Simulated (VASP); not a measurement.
# CoW3 (P4/mmm) in VASP: further runs, part 2 of 2

VASP 6.6.1. Earlier steps stand in the parts before.

### 3 Single point, PBEsol (strain +0.025 along x and y, +0.000 along z)

INCAR reads:

```
PREC     = Accurate       # precision mode
ENCUT    = 520            # plane-wave cutoff, eV
EDIFF    = 1E-7           # SCF threshold, eV
ISMEAR   = 0              # smearing method
SIGMA    = 0.15           # smearing width, eV
LREAL    = F              # projectors in reciprocal space
LASPH    = T              # aspherical terms in the spheres
NELM     = 100            # most SCF steps
ALGO     = Fast           # electronic algorithm
ISIF     = 2              # what is computed and relaxed
LWAVE    = F              # write WAVECAR
LCHARG   = F              # write CHGCAR
GGA      = PS             # functional
NBANDS   = 34             # bands
```

KPOINTS reads:

```
Automatic mesh
0
Gamma
  12 12 12
```

POSCAR reads:

```
CoW3
1.0
    3.9547011012      0.0000000000      0.0000000000
    0.0000000000      3.9547011012      0.0000000000
    0.0000000000      0.0000000000      3.8582449768
Co W
1 3
Direct
    0.0000000000      0.0000000000      0.0000000000
    0.0000000000      0.5000000000      0.5000000000
    0.5000000000      0.0000000000      0.5000000000
    0.5000000000      0.5000000000      0.0000000000
```

Potentials or basis: VASP PAW PBE potentials, release 64 (Co, W_sv).

Command:

```sh
$ cat potpaw_PBE.64/Co/POTCAR potpaw_PBE.64/W_sv/POTCAR > POTCAR
$ mpirun -np 1 vasp_std > vasp.out
```

OUTCAR:

```text
PREC = Accurate
   ENCUT = 520
   EDIFF = 1E-7
   ISMEAR = 0
   LREAL = F
   LASPH = T
   NELM = 100
   ISIF = 2
   GGA = PS

 ion  position               nearest neighbor table
   1  0.000  0.000  0.000-   2 2.76   3 2.76   2 2.76   3 2.76   2 2.76   2 2.76   3 2.76   3 2.76
                             4 2.80   4 2.80   4 2.80   4 2.80
   2  0.000  0.500  0.500-   1 2.76   4 2.76   1 2.76   4 2.76   1 2.76   1 2.76   4 2.76   4 2.76
                             3 2.80   3 2.80   3 2.80   3 2.80
   3  0.500  0.000  0.500-   1 2.76   4 2.76   1 2.76   4 2.76   4 2.76   4 2.76   1 2.76   1 2.76
                             2 2.80   2 2.80   2 2.80   2 2.80
   4  0.500  0.500  0.000-   2 2.76   3 2.76   2 2.76   3 2.76   3 2.76   3 2.76   2 2.76   2 2.76
                             1 2.80   1 2.80   1 2.80   1 2.80

  LATTYP: Found a simple tetragonal cell.
 ALAT       =     3.9547011012
 C/A-ratio  =     0.9756097561

  Lattice vectors:

 A1 = (   3.9547011012,   0.0000000000,   0.0000000000)
 A2 = (   0.0000000000,   3.9547011012,   0.0000000000)
 A3 = (   0.0000000000,   0.0000000000,   3.8582449768)

Analysis of symmetry for initial positions (statically):
=====================================================================
 Subroutine PRICEL returns:
 Original cell was already a primitive cell.

 Routine SETGRP: Setting up the symmetry group for a
 simple tetragonal supercell.

 Subroutine GETGRP returns: Found 16 space group operations
 (whereof 16 operations were pure point group operations)
 out of a pool of 16 trial point group operations.

The static configuration has the point symmetry D_4h.

Analysis of symmetry for dynamics (positions and initial velocities):
=====================================================================
 Subroutine PRICEL returns:
 Original cell was already a primitive cell.

 Routine SETGRP: Setting up the symmetry group for a
 simple tetragonal supercell.

 Subroutine GETGRP returns: Found 16 space group operations
 (whereof 16 operations were pure point group operations)
 out of a pool of 16 trial point group operations.

The dynamic configuration has the point symmetry D_4h.

 Subroutine INISYM returns: Found 16 space group operations
 (whereof 16 operations are pure point group operations),
 and found     1 'primitive' translations

----------------------------------------------------------------------------------------

                                     Primitive cell

  volume of cell :      60.3416

  direct lattice vectors                    reciprocal lattice vectors
     3.954701101  0.000000000  0.000000000     0.252863611  0.000000000  0.000000000
     0.000000000  3.954701101  0.000000000     0.000000000  0.252863611  0.000000000
     0.000000000  0.000000000  3.858244977     0.000000000  0.000000000  0.259185201

  length of vectors
     3.954701101  3.954701101  3.858244977     0.252863611  0.252863611  0.259185201

  position of ions in fractional coordinates (direct lattice)
     0.000000000  0.000000000  0.000000000
     0.000000000  0.500000000  0.500000000
     0.500000000  0.000000000  0.500000000
     0.500000000  0.500000000  0.000000000

[... 30 lines left out ...]

 Found    196 irreducible k-points:

 Following reciprocal coordinates:
            Coordinates               Weight
  0.000000  0.000000  0.000000      1.000000
  0.083333  0.000000  0.000000      4.000000
  0.166667  0.000000  0.000000      4.000000
  0.250000  0.000000  0.000000      4.000000
  0.333333  0.000000  0.000000      4.000000
  0.416667  0.000000  0.000000      4.000000
[... 16 lines left out ...]
  0.333333  0.333333  0.000000      4.000000
  0.416667  0.333333  0.000000      8.000000
 [... further k-points ...]
   k-points           NKPTS =    196   k-points in BZ     NKDIM =    196   number of bands    NBANDS=     34
   number of dos      NEDOS =    301   number of ions     NIONS =      4
   total plane-waves  NPLWV =  27000
   dimension x,y,z NGX =    30 NGY =   30 NGZ =   30
   dimension x,y,z NGXF=    60 NGYF=   60 NGZF=   60
   ions per type =               1   3
   NGX,Y,Z   is equivalent  to a cutoff of  12.61, 12.61, 12.93 a.u.
   NGXF,Y,Z  is equivalent  to a cutoff of  25.22, 25.22, 25.85 a.u.
 SYSTEM =  unknown system
   PREC   = accura    normal or accurate (medium, high low for compatibility)
   ISTART =      0    job   : 0-new  1-cont  2-samecut
   ICHARG =      2    charge: 1-file 2-atom 10-const
   ISPIN  =      1    spin polarized calculation?
   LNONCOLLINEAR =      F non collinear calculations
   LSORBIT =      F    spin-orbit coupling
   LASPH  =      T    aspherical Exc in radial PAW
   ENCUT  =  520.0 eV  38.22 Ry    6.18 a.u.   7.35  7.35  7.17*2*pi/ulx,y,z
   NELM   =    100;   NELMIN=  2; NELMDL= -5     # of ELM steps
   EDIFF  = 0.1E-06   stopping-criterion for ELM
   LREAL  =      F    real-space projection
   EDIFFG = 0.1E-05   stopping-criterion for IOM
   NSW    =      0    number of steps for IOM
   IBRION =     -1    ionic relax: 0-MD 1-quasi-New 2-CG
   NFREE  =      0    steps in history (QN), initial steepest desc. (CG)
   ISIF   =      2    stress and relaxation
   ISYM   =      2    0-nonsym 1-usesym 2-fastsym
   POTIM  = 0.5000    time-step for ionic-motion
   TEBEG  =    0.0;   TEEND  =   0.0 temperature during run
   PSTRESS=    0.0 pullay stress
   NELECT =      51.0000    total number of electrons
   NUPDOWN=      -1.0000    fix difference up-down
   EMIN   =  10.00;   EMAX   =-10.00  energy-range for DOS
   EFERMI =   0.00;   METHOD = LEGACY
   ISMEAR =     0;   SIGMA  =   0.15  broadening in eV -4-tet -1-fermi 0-gaus
   EFERMI_NEDOS =   21; number of points for ismear=-14 and -15
   IALGO  =     68    algorithm
   IMIX   =      4    mixing-type and parameters
     AMIX     =   0.40;   BMIX     =  1.00
     AMIX_MAG =   1.60;   BMIX_MAG =  1.00
  volume/ion in A,a.u.               =      15.09       101.80
  Fermi-wavevector in a.u.,A,eV,Ry     =   1.547839  2.924992 32.596923  2.395806
  Thomas-Fermi vector in A             =   2.652875
   LORBIT       =      0    0 simple, 1 ext, 2 COOP (PROOUT), +10 PAW based schemes
   GGA     = PS    functional components
   LHFCALC =     F    Hartree Fock is set to
   AEXX    =    0.0000 exact exchange contribution
   IVDW    =     0    specifies the selected vdW correction
   LEPSILON=     F    determine dielectric tensor
   LRPA    =     F    only Hartree local field effects (RPA)
 non-spin polarized calculation
 RMM-DIIS sequential band-by-band and
 Gauss-broadening in eV      SIGMA  =   0.15
  energy-cutoff  :      520.00
  volume of cell :       60.34
 maximum number of plane-waves:      1659
 NGX is ok and might be reduce to    30
   NGX = 15   NGY = 15   NGZ = 15

 number of electron      50.9999994 magnetization

 Free energy of the ion-electron system (eV)
  ---------------------------------------------------
  ext. energy  EPLUGINS =         0.00000000
  ---------------------------------------------------
  free energy    TOTEN  =       -48.03950610 eV

  energy without entropy =      -47.98503650  energy(sigma->0) =      -48.01227130

 E-fermi :  10.1200     XC(G=0): -13.5303

 val. band max:       10.1193856220   @ k =   0.2500   0.0833   0.2500
 cond. band min:      10.1212093009   @ k =   0.4167   0.4167   0.5000
 fundamental gap:      0.0018236790
 Fermi energy:        10.1200106592

 k-point     1 :       0.0000    0.0000    0.0000
  band No.  band energies     occupation
      1     -63.5618      2.00000
      2     -63.4280      2.00000
      3     -63.3857      2.00000
      4     -28.2065      2.00000
      5     -28.2065      2.00000
      6     -28.1997      2.00000
[... 877 lines left out ...]
     33      13.5506      0.00000
     34      14.1069      0.00000

 [... further k-points ...]

------------------------ aborting loop because EDIFF is reached ----------------------------------------

  FORCE on cell =-STRESS in cart. coord.  units (eV):
  Direction    XX          YY          ZZ          XY          YZ          ZX
  --------------------------------------------------------------------------------------
  -------------------------------------------------------------------------------------
  Total       -4.8803912     -4.8803912     -4.6874039      0.0000000     -0.0000000      0.0000000
  in kB     -129.5830182   -129.5830182   -124.4588636      0.0000000     -0.0000000      0.0000000
  external PRESSURE =    -127.8749667 kB  Pullay stress =       0.0000000 kB

 VOLUME and BASIS-vectors are now :
 -----------------------------------------------------------------------------
  energy-cutoff  :      520.00
  volume of cell :       60.34
      direct lattice vectors                 reciprocal lattice vectors
     3.954701101  0.000000000  0.000000000     0.252863611  0.000000000  0.000000000
     0.000000000  3.954701101  0.000000000     0.000000000  0.252863611  0.000000000
     0.000000000  0.000000000  3.858244977     0.000000000  0.000000000  0.259185201

 POSITION                                       TOTAL-FORCE (eV/Angst)
 -----------------------------------------------------------------------------------
      0.00000      0.00000      0.00000         0.000000      0.000000      0.000000
      0.00000      1.97735      1.92912         0.000000      0.000000      0.000000
      1.97735      0.00000      1.92912         0.000000      0.000000      0.000000
      1.97735      1.97735      0.00000         0.000000      0.000000      0.000000
 -----------------------------------------------------------------------------------
    total drift:                                0.000000      0.000000     -0.000000

  FREE ENERGIE OF THE ION-ELECTRON SYSTEM (eV)
  ---------------------------------------------------
  free  energy   TOTEN  =       -48.0395061035 eV

  energy  without entropy=      -47.9850364984  energy(sigma->0) =      -48.01227130
```

Run time: 5.2 min. Hardware: 1 thread of Intel Xeon 6975P-C (Granite Rapids), shared host; peak memory 0.42 GiB.

Results:

```
Free energy            : -48.0395 eV
Pressure               : -12.8 GPa
Band gap on the k mesh : zero (an odd number of electrons rules out a gap without spin polarisation)
```

Caveat: the cell differs from its parent crystal (strain +0.025 along x and y, +0.000 along z); the cell stands under tension; the PAW data sets were made with another functional, which shifts forces and pressure a little; spin-orbit coupling is left out, which moves the levels of the heavy elements; the run has no spin polarisation.

### 4 Single point, PBEsol (strain -0.025 along x and y, +0.000 along z)

INCAR reads:

```
PREC     = Accurate       # precision mode
ENCUT    = 520            # plane-wave cutoff, eV
EDIFF    = 1E-6           # SCF threshold, eV
ISMEAR   = 0              # smearing method
SIGMA    = 0.15           # smearing width, eV
LREAL    = False          # projectors in reciprocal space
LASPH    = True           # aspherical terms in the spheres
NELM     = 60             # most SCF steps
ALGO     = Fast           # electronic algorithm
ISIF     = 2              # what is computed and relaxed
LWAVE    = False          # write WAVECAR
LCHARG   = False          # write CHGCAR
GGA      = PS             # functional
NBANDS   = 34             # bands
```

KPOINTS reads:

```
regular mesh
0
Gamma
  12 12 12
```

Changes to POSCAR since step 3:

```diff
@@ -2,4 +2,4 @@
 1.0
-    3.9547011012      0.0000000000      0.0000000000
-    0.0000000000      3.9547011012      0.0000000000
+    3.7617888524      0.0000000000      0.0000000000
+    0.0000000000      3.7617888524      0.0000000000
     0.0000000000      0.0000000000      3.8582449768
```

Potentials or basis: VASP PAW PBE potentials, release 64 (Co, W_sv).

Command:

```sh
$ cat potpaw_PBE.64/Co/POTCAR potpaw_PBE.64/W_sv/POTCAR > POTCAR
$ mpirun -np 1 vasp_std > vasp.out
```

OUTCAR:

```text
PREC = Accurate
   ENCUT = 520
   EDIFF = 1E-6
   ISMEAR = 0
   LREAL = False
   LASPH = True
   NELM = 60
   ISIF = 2
   GGA = PS

 ion  position               nearest neighbor table
   1  0.000  0.000  0.000-   4 2.66   4 2.66   4 2.66   4 2.66   3 2.69   2 2.69   3 2.69   2 2.69
                             3 2.69   2 2.69   3 2.69   2 2.69
   2  0.000  0.500  0.500-   3 2.66   3 2.66   3 2.66   3 2.66   4 2.69   1 2.69   1 2.69   1 2.69
                             4 2.69   4 2.69   4 2.69   1 2.69
   3  0.500  0.000  0.500-   2 2.66   2 2.66   2 2.66   2 2.66   4 2.69   1 2.69   4 2.69   4 2.69
[... 1096 lines left out ...]
  -------------------------------------------------------------------------------------
  Total        6.2068912      6.2068912      5.7260362      0.0000000     -0.0000000      0.0000000
  in kB      182.1403163    182.1403163    168.0296973      0.0000000     -0.0000000      0.0000000
  external PRESSURE =     177.4367767 kB  Pullay stress =       0.0000000 kB

 VOLUME and BASIS-vectors are now :
 -----------------------------------------------------------------------------
  energy-cutoff  :      520.00
  volume of cell :       54.60
      direct lattice vectors                 reciprocal lattice vectors
     3.761788852  0.000000000  0.000000000     0.265830975  0.000000000  0.000000000
     0.000000000  3.761788852  0.000000000     0.000000000  0.265830975  0.000000000
     0.000000000  0.000000000  3.858244977     0.000000000  0.000000000  0.259185201

 POSITION                                       TOTAL-FORCE (eV/Angst)
 -----------------------------------------------------------------------------------
      0.00000      0.00000      0.00000         0.000000      0.000000      0.000000
      0.00000      1.88089      1.92912         0.000000      0.000000      0.000000
      1.88089      0.00000      1.92912         0.000000      0.000000      0.000000
      1.88089      1.88089      0.00000         0.000000      0.000000      0.000000
 -----------------------------------------------------------------------------------
    total drift:                                0.000000      0.000000      0.000000

  FREE ENERGIE OF THE ION-ELECTRON SYSTEM (eV)
  ---------------------------------------------------
  free  energy   TOTEN  =       -47.9948753103 eV

  energy  without entropy=      -47.9457555116  energy(sigma->0) =      -47.97031541
```

OSZICAR:

```text
N       E                     dE             d eps       ncg     rms          rms(c)
DAV:   1     0.598080139903E+03    0.59808E+03   -0.27699E+04 13456   0.181E+03
DAV:   2    -0.164573646764E+02   -0.61454E+03   -0.59640E+03 13780   0.548E+02
DAV:   3    -0.509104615329E+02   -0.34453E+02   -0.32061E+02 15348   0.130E+02
[... 11 lines left out ...]
RMM:  15    -0.479948740945E+02    0.78388E-03   -0.90555E-04 16285   0.202E-01    0.108E-01
RMM:  16    -0.479948709916E+02    0.31028E-05   -0.31108E-04 18218   0.812E-02    0.254E-02
RMM:  17    -0.479948750791E+02   -0.40875E-05   -0.63731E-05 19400   0.389E-02    0.109E-02
RMM:  18    -0.479948755704E+02   -0.49132E-06   -0.10442E-05 14397   0.218E-02    0.117E-02
RMM:  19    -0.479948753103E+02    0.26014E-06   -0.32592E-06 11295   0.119E-02
   1 F= -.47994875E+02 E0= -.47970315E+02  d E =-.491198E-01
```

stdout:

```text
POSCAR found type information on POSCAR CoW
 POSCAR found :  2 types and       4 ions
 scaLAPACK will be used
 -----------------------------------------------------------------------------
|                                                                             |
|                                                                             |
|     You enforced a specific xc type in the INCAR file but a different       |
|     I HOPE YOU KNOW WHAT YOU ARE DOING!                                     |
|                                                                             |
 -----------------------------------------------------------------------------

 LDA part: xc-table for (Slater+PW92), standard interpolation
 POSCAR, INCAR and KPOINTS ok, starting setup
 FFT: planning ... GRIDC
 FFT: planning ... GRID_SOFT
 FFT: planning ... GRID
 WAVECAR not read
 entering main loop
WARNING in EDDRMM: call to ZHEGV failed, returncode =   8  4     33
```

It took 3.7 min on 1 thread of Intel Xeon 6975P-C (Granite Rapids), shared host; peak memory 0.39 GiB.

What came out:

* Free energy: -47.9949 eV
* Pressure: 17.7 GPa
* Band gap on the k mesh: zero (an odd number of electrons rules out a gap without spin polarisation)

Stress tensor (GPa, compression positive):
```
18.21  0.00  0.00
 0.00 18.21  0.00
 0.00  0.00 16.80
```

Caveat: the cell differs from its parent crystal (strain -0.025 along x and y, +0.000 along z); the cell stands under pressure; the PAW data sets were made with another functional, which shifts forces and pressure a little; spin-orbit coupling is left out, which moves the levels of the heavy elements; the run has no spin polarisation. Spin polarisation is off, so any magnetic state and its effect on volume and gap are missing.

### 5 Overview

| cell | further INCAR settings | gap on the mesh (eV) | pressure (GPa) |
| --- | --- | --- | --- |
| a = 3.858, b = 3.858, c = 4.051 Å, 4 atoms | ALGO = Fast; EDIFF = 1e-07; NBANDS = 34 | none | -12.6 |
| a = 3.955, b = 3.955, c = 3.858 Å, 4 atoms | ALGO = Fast; EDIFF = 1e-07; NBANDS = 34 | none | -12.8 |
| a = 3.762, b = 3.762, c = 3.858 Å, 4 atoms | ALGO = Fast; EDIFF = 1e-06; NBANDS = 34 | none | 17.7 |

Alike in all rows: task single point; level PBEsol; potentials or basis VASP PAW PBE potentials, release 64 (Co, W_sv); no spin polarisation; k mesh 12 × 12 × 12; cutoff (eV) 520; smearing gaussian 0.15 eV.

Caveats: the PAW data sets were made with another functional, which shifts forces and pressure a little; spin-orbit coupling is left out, which moves the levels of the heavy elements; the run has no spin polarisation; the cell stands under tension (at least some runs); the cell stands under pressure (at least some runs).

Total energies depend on the potentials used, so only differences within one code and one set of settings carry meaning.
